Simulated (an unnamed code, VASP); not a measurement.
**Two plane-wave programs on ZnCu**

The input INCAR:

```
SYSTEM = ZnCu
ALGO = Fast
EDIFF = 1E-6
ENCUT = 520
GGA = PE
ISIF = 2
ISMEAR = 0
LASPH = .TRUE.
LCHARG = .FALSE.
LREAL = .FALSE.
LWAVE = .FALSE.
NBANDS = 18
NELM = 80
PREC = Accurate
SIGMA = 0.15
```

The input KPOINTS:

```
k-points
0
G
  16 16 16
  0 0 0
```

File POSCAR:

```
ZnCu
1.0
    2.7977500000      0.0000000000      0.0000000000
    0.0000000000      2.7977500000      0.0000000000
    0.0000000000      0.0000000000      2.9450000000
Zn Cu
1 1
Direct
    0.5000000000      0.5000000000      0.5000000000
    0.0000000000      0.0000000000      0.0000000000
```

Input for the unnamed code:

```yaml
crystal:
  lattice:
    - [2.79775, 0.0, 0.0]
    - [0.0, 2.79775, 0.0]
    - [0.0, 0.0, 2.945]
  atoms:
    - { symbol: Zn, position: [0.5, 0.5, 0.5] }
    - { symbol: Cu, position: [0.0, 0.0, 0.0] }
basis:
  ecutwfc: 420
kpoints:
  mp_grid: { grid: [16, 16, 16] }
hamiltonian:
  xc: pbe
scf:
  occupations: { method: gaussian, width: 0.15 }
output:
  forces: true
  stress: true
  eigenvalues: true
```

Change from the starting cell: strain -0.050 along x and y, +0.000 along z, atoms carried along.

Alike in both runs: task single point; functional PBE; k mesh 16 × 16 × 16; occupations gaussian, width 0.15 eV; no spin polarisation.

|  | VASP | unnamed code |
| --- | --- | --- |
| version | VASP 6.6.1 | unnamed code |
| potentials or method | VASP PAW PBE potentials, release 64 (Zn, Cu) | scalar-relativistic, plane waves, PAW |
| plane-wave cutoff (eV) | 520 | 420 |
| valence electrons in the cell | 23 | 31 |

The unnamed code gave:

```
gap on the k mesh at the Fermi level (eV)                     : none
pressure (GPa)                                                : 18.9
traceless stress, the component that is largest in VASP (GPa) : -0.32
```

Q: Estimate VASP's values.

A: gap on the k mesh at the Fermi level (eV): none; pressure (GPa): 20.0; traceless stress, the component that is largest in VASP (GPa): -0.33.

A gap of «none» marks a metal or a gap that the smearing closes. VASP's potentials hold 23 valence electrons a cell and the unnamed code's 31, so a difference there can come from the potentials and not from the codes.

How long it took:

- unnamed code: 14 s of wall time on 1 thread of an Arm Neoverse V1, started by `dft run input.yaml --threads 1 --pin off --max-ram 2560MiB --backend cpu --events-out ev --progress --plain --runs-dir out`.

Each time is that of a single run on a host shared with other jobs, which can slow it. A run may also have computed things that aren't shown. The unnamed code was a development build.
